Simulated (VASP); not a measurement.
Runs of VASP 6.6.1 on CdF2. It takes space group Fm-3m (No. 225, cubic). Conventional cell: a = 5.388 Å, b = 5.388 Å, c = 5.388 Å, α = 90.00°, β = 90.00°, γ = 90.00°. Cd (site symmetry m-3m) has 8 F at 2.33 Å within 3.1 Å. Within 3.1 Å of F (site symmetry -43m) lie 4 Cd at 2.33 Å and 6 F at 2.69 Å. 

```csv
k mesh,smearing,gap on the mesh (eV),pressure (GPa)
6 × 6 × 6,methfessel-paxton 0.001 eV,3.77,0.7
"6 × 6 × 6, shifted",gaussian 0.01 eV,(a),0.7
6 × 6 × 6,fermi-dirac 0.05 eV,3.77,0.7
6 × 6 × 6,methfessel-paxton 0.2 eV,3.78,0.7
6 × 6 × 6,gaussian 0.01 eV,3.77,0.7
```

Alike in all rows: task single point; level r2SCAN; potentials or basis VASP PAW PBE potentials, release 64 (Cd, F); no spin polarisation; cell as given; cutoff (eV) 660.

Question: Fill in the values left out.

Answer: (a) 4.05.

Caveats: the PAW data sets were made with another functional, which shifts forces and pressure a little; a shifted mesh leaves out Γ, where band edges can lie (at least some runs).

A k mesh can miss the band edges, and the runs leave out spin-orbit coupling on Cd.

Cost: 5 timed runs behind this (r2SCAN single point; inputs of 3 atoms) needed 37 s to 12 min of wall time each (median 42 s), on one MPI rank of Intel Xeon 8259CL. Launch command: `mpirun -np 1 vasp_std > vasp.out`. The hosts were shared with other jobs, which can slow a run.
